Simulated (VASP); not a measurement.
# HfGa2Te3 (R-3m) in VASP: further runs

Runs on HfGa2Te3. Level: PBE. Tasks: single point, relaxation of cell and atoms.

Program: VASP 6.6.1. These are calculated values, not measurements. Logs are shortened: lines on timing, memory, paths and dates and some standing lists are left out, and cuts for length are marked.

## 1. The cell of the first run

Symmetry: R-3m, No. 166, trigonal system. Conventional cell: a = 6.261 Å, b = 6.261 Å, c = 14.787 Å, α = 90.00°, β = 90.00°, γ = 120.00°. Within 4.0 Å of Hf (site symmetry -3m) lie 6 Te at 3.06 Å and 6 Ga at 3.66 Å. Within 4.7 Å of Ga (site symmetry 3m) lie 9 Te at 3.56 to 3.64 Å and 3 Hf at 3.66 Å and 4 Ga at 3.72 to 3.81 Å. Within 4.0 Å of Te (site symmetry 2/m) lie 2 Hf at 3.06 Å and 4 Te at 3.13 Å and 6 Ga at 3.56 to 3.64 Å.

The cell was generated, and may not be a known phase.

## 2. Single point, PBE

Contents of INCAR:

```
SYSTEM = HfGa2Te3
  ALGO = Normal
  EDIFF = 1E-6
  ENCUT = 520
  GGA = PE
  ISIF = 2
  ISMEAR = 0
  LASPH = .True.
  LCHARG = .False.
  LREAL = .False.
  LWAVE = .False.
  NBANDS = 36
  NELM = 80
  PREC = Accurate
  SIGMA = 0.1
```

Contents of KPOINTS:

```
k-points
0
Gamma
  3 3 3
  0 0 0
```

Contents of POSCAR:

```
HfGa2Te3
1.0
    3.1303081700      1.8072842700      4.9289607900
   -3.1303081700      1.8072842700      4.9289607900
    0.0000000000     -3.6145685300      4.9289607900
Hf Ga Te
1 2 3
Direct
    0.0000000000      0.0000000000      0.0000000000
    0.6257190100      0.6257190100      0.6257190100
    0.3742809900      0.3742809900      0.3742809900
    0.0000000000      0.5000000000      0.0000000000
    0.5000000000      0.0000000000      0.0000000000
    0.0000000000      0.0000000000      0.5000000000
```

Potentials or basis: VASP PAW PBE potentials, release 64 (Hf_pv, Ga_d, Te).

Run with:

```sh
$ cat potpaw_PBE.64/Hf_pv/POTCAR potpaw_PBE.64/Ga_d/POTCAR potpaw_PBE.64/Te/POTCAR > POTCAR
$ mpirun -np 1 vasp_std > vasp.out
```

OUTCAR:

```text
SYSTEM = HfGa2Te3
   EDIFF = 1E-6
   ENCUT = 520
   GGA = PE
   ISIF = 2
   ISMEAR = 0
   LASPH = .True.
   LREAL = .False.
   NELM = 80
   PREC = Accurate

 ion  position               nearest neighbor table
   1  0.000  0.000  0.000-   6 3.06   6 3.06   4 3.06   5 3.06   4 3.06   5 3.06
   2  0.626  0.626  0.626-
   3  0.374  0.374  0.374-
   4  0.000  0.500  0.000-   1 3.06   1 3.06   5 3.13   5 3.13   6 3.13   6 3.13
   5  0.500  0.000  0.000-   1 3.06   1 3.06   4 3.13   4 3.13   6 3.13   6 3.13
   6  0.000  0.000  0.500-   1 3.06   1 3.06   4 3.13   5 3.13   4 3.13   5 3.13

  LATTYP: Found a trigonal (rhomboedric) cell.
 ALAT       =     6.1122630949
 COS(alpha) =     0.4754340391

  Lattice vectors:

 A1 = (   3.1303081700,   1.8072842700,   4.9289607900)
 A2 = (  -3.1303081700,   1.8072842700,   4.9289607900)
 A3 = (   0.0000000000,  -3.6145685300,   4.9289607900)

Analysis of symmetry for initial positions (statically):
=====================================================================
 Subroutine PRICEL returns:
 Original cell was already a primitive cell.

 Routine SETGRP: Setting up the symmetry group for a
 trigonal (rhombohedral) supercell.

 Subroutine GETGRP returns: Found 12 space group operations
 (whereof 12 operations were pure point group operations)
 out of a pool of 12 trial point group operations.

The static configuration has the point symmetry D_3d.

Analysis of symmetry for dynamics (positions and initial velocities):
=====================================================================
 Subroutine PRICEL returns:
 Original cell was already a primitive cell.

 Routine SETGRP: Setting up the symmetry group for a
 trigonal (rhombohedral) supercell.

 Subroutine GETGRP returns: Found 12 space group operations
 (whereof 12 operations were pure point group operations)
 out of a pool of 12 trial point group operations.

The dynamic configuration has the point symmetry D_3d.

 Subroutine INISYM returns: Found 12 space group operations
 (whereof 12 operations are pure point group operations),
 and found     1 'primitive' translations

----------------------------------------------------------------------------------------

                                     Primitive cell

  volume of cell :     167.3093

  direct lattice vectors                    reciprocal lattice vectors
     3.130308170  1.807284270  4.928960790     0.159728683  0.092219398  0.067627508
    -3.130308170  1.807284270  4.928960790    -0.159728683  0.092219398  0.067627508
     0.000000000 -3.614568530  4.928960790     0.000000000 -0.184438796  0.067627508

  length of vectors
     6.112263095  6.112263095  6.112263094     0.196446301  0.196446301  0.196446301

  position of ions in fractional coordinates (direct lattice)
     0.000000000  0.000000000  0.000000000
     0.625719010  0.625719010  0.625719010
     0.374280990  0.374280990  0.374280990
     0.000000000  0.500000000  0.000000000
     0.500000000  0.000000000  0.000000000
     1.000000000  1.000000000  0.500000000

  ion indices of the primitive-cell ions
   primitive index   ion index
                 1           1
                 2           2
                 3           3
                 4           4
                 5           5
                 6           6

----------------------------------------------------------------------------------------

 KPOINTS: k-points

Automatic generation of k-mesh.
 Grid dimensions read from file:
 generate k-points for:    3    3    3

 Generating k-lattice:

  Cartesian coordinates                     Fractional coordinates (reciprocal lattice)
     0.053242894  0.030739799  0.022542503     0.333333333  0.000000000 -0.000000000
    -0.053242894  0.030739799  0.022542503     0.000000000  0.333333333 -0.000000000
     0.000000000 -0.061479599  0.022542503     0.000000000  0.000000000  0.333333333

  Length of vectors
     0.065482100  0.065482100  0.065482100

  Shift w.r.t. Gamma in fractional coordinates (k-lattice)
     0.000000000  0.000000000  0.000000000

 Subroutine IBZKPT returns following result:
 ===========================================

 Found      6 irreducible k-points:

 Following reciprocal coordinates:
            Coordinates               Weight
  0.000000  0.000000  0.000000      1.000000
  0.333333  0.000000  0.000000      6.000000
  0.333333  0.333333  0.000000      6.000000
 -0.333333  0.333333  0.000000      6.000000
  0.333333  0.333333  0.333333      2.000000
 -0.333333  0.333333  0.333333      6.000000
   k-points           NKPTS =      6   k-points in BZ     NKDIM =      6   number of bands    NBANDS=     36
   number of dos      NEDOS =    301   number of ions     NIONS =      6
   total plane-waves  NPLWV = 110592
   dimension x,y,z NGX =    48 NGY =   48 NGZ =   48
   dimension x,y,z NGXF=    96 NGYF=   96 NGZF=   96
   ions per type =               1   2   3
   NGX,Y,Z   is equivalent  to a cutoff of  13.06, 13.06, 13.06 a.u.
   NGXF,Y,Z  is equivalent  to a cutoff of  26.11, 26.11, 26.11 a.u.
 SYSTEM =  HfGa2Te3
   PREC   = accura    normal or accurate (medium, high low for compatibility)
   ISTART =      0    job   : 0-new  1-cont  2-samecut
   ICHARG =      2    charge: 1-file 2-atom 10-const
   ISPIN  =      1    spin polarized calculation?
   LNONCOLLINEAR =      F non collinear calculations
   LSORBIT =      F    spin-orbit coupling
   LASPH  =      T    aspherical Exc in radial PAW
   ENCUT  =  520.0 eV  38.22 Ry    6.18 a.u.  11.36 11.36 11.36*2*pi/ulx,y,z
   NELM   =     80;   NELMIN=  2; NELMDL= -5     # of ELM steps
   EDIFF  = 0.1E-05   stopping-criterion for ELM
   LREAL  =      F    real-space projection
   EDIFFG = 0.1E-04   stopping-criterion for IOM
   NSW    =      0    number of steps for IOM
   IBRION =     -1    ionic relax: 0-MD 1-quasi-New 2-CG
   NFREE  =      0    steps in history (QN), initial steepest desc. (CG)
   ISIF   =      2    stress and relaxation
   ISYM   =      2    0-nonsym 1-usesym 2-fastsym
   POTIM  = 0.5000    time-step for ionic-motion
   TEBEG  =    0.0;   TEEND  =   0.0 temperature during run
   PSTRESS=    0.0 pullay stress
   NELECT =      54.0000    total number of electrons
   NUPDOWN=      -1.0000    fix difference up-down
   EMIN   =  10.00;   EMAX   =-10.00  energy-range for DOS
   EFERMI =   0.00;   METHOD = LEGACY
   ISMEAR =     0;   SIGMA  =   0.10  broadening in eV -4-tet -1-fermi 0-gaus
   EFERMI_NEDOS =   21; number of points for ismear=-14 and -15
   IALGO  =     38    algorithm
   IMIX   =      4    mixing-type and parameters
     AMIX     =   0.40;   BMIX     =  1.00
     AMIX_MAG =   1.60;   BMIX_MAG =  1.00
  volume/ion in A,a.u.               =      27.88       188.18
  Fermi-wavevector in a.u.,A,eV,Ry     =   1.122964  2.122095 17.157617  1.261049
  Thomas-Fermi vector in A             =   2.259628
   LORBIT       =      0    0 simple, 1 ext, 2 COOP (PROOUT), +10 PAW based schemes
   GGA     = PE    functional components
   LHFCALC =     F    Hartree Fock is set to
   AEXX    =    0.0000 exact exchange contribution
   IVDW    =     0    specifies the selected vdW correction
   LEPSILON=     F    determine dielectric tensor
   LRPA    =     F    only Hartree local field effects (RPA)
 non-spin polarized calculation
 Gauss-broadening in eV      SIGMA  =   0.10
  energy-cutoff  :      520.00
  volume of cell :      167.31
 maximum number of plane-waves:      4513
 NGX is ok and might be reduce to    48

 number of electron      53.9999998 magnetization

 Free energy of the ion-electron system (eV)
  ---------------------------------------------------
  ext. energy  EPLUGINS =         0.00000000
  ---------------------------------------------------
  free energy    TOTEN  =       -23.93216393 eV

  energy without entropy =      -23.90710484  energy(sigma->0) =      -23.91963438

 E-fermi :   5.9402     XC(G=0):  -9.7967

 val. band max:        5.9116368635   @ k =   0.3333   0.3333   0.3333
 cond. band min:       5.9866940661   @ k =   0.3333   0.3333   0.0000
 fundamental gap:      0.0750572026
 Fermi energy:         5.9402293145

 k-point     1 :       0.0000    0.0000    0.0000
  band No.  band energies     occupation
      1     -26.4116      2.00000
      2     -26.4116      2.00000
      3     -26.3787      2.00000
      4      -9.1636      2.00000
      5      -9.1494      2.00000
      6      -9.1494      2.00000
[... 28 lines left out ...]
     35       8.5848      0.00000
     36       8.5848      0.00000

 k-point     2 :       0.3333    0.0000    0.0000
  band No.  band energies     occupation
      1     -26.4115      2.00000
      2     -26.4115      2.00000
      3     -26.3786      2.00000
      4      -9.1638      2.00000
      5      -9.1520      2.00000
      6      -9.1505      2.00000
[... 28 lines left out ...]
     35       8.4822      0.00000
     36       9.0949      0.00000

 k-point     3 :       0.3333    0.3333    0.0000
  band No.  band energies     occupation
      1     -26.4115      2.00000
      2     -26.4114      2.00000
      3     -26.3784      2.00000
      4      -9.1638      2.00000
      5      -9.1546      2.00000
      6      -9.1483      2.00000
[... 28 lines left out ...]
     35       8.8395      0.00000
     36       9.3815      0.00000

 k-point     4 :      -0.3333    0.3333    0.0000
  band No.  band energies     occupation
      1     -26.4115      2.00000
      2     -26.4115      2.00000
      3     -26.3784      2.00000
      4      -9.1648      2.00000
      5      -9.1541      2.00000
      6      -9.1476      2.00000
[... 28 lines left out ...]
     35       8.8028      0.00000
     36       8.9125      0.00000

 k-point     5 :       0.3333    0.3333    0.3333
  band No.  band energies     occupation
      1     -26.4114      2.00000
      2     -26.4114      2.00000
      3     -26.3784      2.00000
      4      -9.1629      2.00000
      5      -9.1498      2.00000
      6      -9.1498      2.00000
[... 28 lines left out ...]
     35       8.8611      0.00000
     36       8.9131      0.00000

 k-point     6 :      -0.3333    0.3333    0.3333
  band No.  band energies     occupation
      1     -26.4114      2.00000
      2     -26.4114      2.00000
      3     -26.3783      2.00000
      4      -9.1660      2.00000
      5      -9.1494      2.00000
      6      -9.1482      2.00000
[... 28 lines left out ...]
     35       9.1473      0.00000
     36       9.4737      0.00000

------------------------ aborting loop because EDIFF is reached ----------------------------------------

  FORCE on cell =-STRESS in cart. coord.  units (eV):
  Direction    XX          YY          ZZ          XY          YZ          ZX
  --------------------------------------------------------------------------------------
  -------------------------------------------------------------------------------------
  Total        2.4121784      2.4121784     -8.6146540     -0.0000000     -0.0000000      0.0000000
  in kB       23.0993537     23.0993537    -82.4951174     -0.0000000     -0.0000001      0.0000000
  external PRESSURE =     -12.0988034 kB  Pullay stress =       0.0000000 kB

 VOLUME and BASIS-vectors are now :
 -----------------------------------------------------------------------------
  energy-cutoff  :      520.00
  volume of cell :      167.31
      direct lattice vectors                 reciprocal lattice vectors
     3.130308170  1.807284270  4.928960790     0.159728683  0.092219398  0.067627508
    -3.130308170  1.807284270  4.928960790    -0.159728683  0.092219398  0.067627508
     0.000000000 -3.614568530  4.928960790     0.000000000 -0.184438796  0.067627508

 POSITION                                       TOTAL-FORCE (eV/Angst)
 -----------------------------------------------------------------------------------
      0.00000      0.00000      0.00000         0.000000     -0.000000      0.000000
      0.00000      0.00000      9.25243         0.000000      0.000000      0.105113
      0.00000      0.00000      5.53445         0.000000     -0.000000     -0.105113
     -1.56515      0.90364      2.46448        -0.000000     -0.000000      0.000000
      1.56515      0.90364      2.46448        -0.000000     -0.000000      0.000000
      0.00000     -1.80728      2.46448         0.000000     -0.000000      0.000000
 -----------------------------------------------------------------------------------
    total drift:                               -0.000000     -0.000000      0.000000

  FREE ENERGIE OF THE ION-ELECTRON SYSTEM (eV)
  ---------------------------------------------------
  free  energy   TOTEN  =       -23.9321639327 eV

  energy  without entropy=      -23.9071048354  energy(sigma->0) =      -23.91963438
```

Wall time 44 s (1 thread of Intel Xeon Platinum 8259CL at 2.50GHz (Skylake/Cascade Lake), shared host); peak memory 0.33 GiB.

What came out:

- Free energy: -23.9322 eV
- Pressure: -1.2 GPa
- Largest force: 0.105 eV/Å
- Band gap on the k mesh: zero (bands 27 and 28 overlap by 1.01 eV)

Forces on the atoms (eV/Å):
```
Hf   0.000  0.000  0.000
Ga   0.000  0.000  0.105
Ga   0.000  0.000 -0.105
Te   0.000  0.000  0.000
Te   0.000  0.000  0.000
Te   0.000  0.000  0.000
```

Caveat: the k points lie up to 0.41 Å⁻¹ apart, too coarse for converged energies and pressures of a metal; spin-orbit coupling is left out, which moves the levels of the heavy elements.

## 3. Single point, PBE

This run uses another cell than the first one, of 31.49 Å³/atom.

Contents of INCAR:

```
  PREC = Accurate
  ENCUT = 520
  EDIFF = 1E-6
  ISMEAR = 0
  SIGMA = 0.1
  LREAL = F
  LASPH = T
  NELM = 80
  ALGO = Normal
  ISIF = 2
  LWAVE = F
  LCHARG = T
  GGA = PE
  LELF = T
  LVHAR = T
  NBANDS = 36
```

Contents of KPOINTS:

```
regular mesh
0
Gamma
  6 6 6
```

Contents of POSCAR:

```
HfGa2Te3
1.0
    3.9689699244      2.2914858554      3.4618996914
   -3.9689699244      2.2914858554      3.4618996914
    0.0000000000     -4.5829717074      3.4618996937
Hf Ga Te
1 2 3
Direct
    0.0000000000      0.0000000000      0.0000000000
    0.6458162366      0.6458162366      0.6458162366
    0.3541837634      0.3541837634      0.3541837634
    0.0000000000      0.5000000000      0.0000000000
    0.5000000000      0.0000000000      0.0000000000
    0.0000000000      0.0000000000      0.5000000000
```

Potentials or basis: VASP PAW PBE potentials, release 64 (Hf_pv, Ga_d, Te).

Run with:

```sh
$ cat potpaw_PBE.64/Hf_pv/POTCAR potpaw_PBE.64/Ga_d/POTCAR potpaw_PBE.64/Te/POTCAR > POTCAR
$ mpirun -np 1 vasp_std > vasp.out
```

Wall time 3.4 min (1 thread of Intel Xeon Platinum 8259CL at 2.50GHz (Skylake/Cascade Lake), shared host); peak memory 0.44 GiB.

It converged, with:

| Item | Value |
| --- | --- |
| Free energy | -26.7963 eV |
| Pressure | -0.1 GPa |
| Largest force | 0.004 eV/Å |
| Band gap on the k mesh | zero (bands 27 and 28 overlap by 0.33 eV) |

Forces on the atoms (eV/Å):
```
Hf   0.000  0.000  0.000
Ga   0.000  0.000 -0.004
Ga   0.000  0.000  0.004
Te   0.000  0.000  0.000
Te   0.000  0.000  0.000
Te   0.000  0.000  0.000
```

Levels at points of the mesh, in eV from the Fermi level:
| k point | band 25 | band 26 | band 27 | band 28 | band 29 | band 30 |
| --- | --- | --- | --- | --- | --- | --- |
| (0.00, 0.00, 0.00) | -0.77 | -0.60 | -0.60 | 0.08 | 0.08 | 0.83 |
| (0.50, 0.00, 0.00) | -1.24 | -1.10 | -0.67 | -0.01 | 1.15 | 1.53 |
| (0.50, 0.50, 0.00) | -2.10 | -1.16 | -0.32 | 1.47 | 1.61 | 1.82 |
| (0.50, 0.50, 0.50) | -0.49 | -0.37 | 0.26 | 1.06 | 1.62 | 1.62 |

Caveat: spin-orbit coupling is left out, which moves the levels of the heavy elements.

(Part 1 of 2 ends here.)

The gap in the log of VASP goes by the Fermi energy; the results here count the filled bands.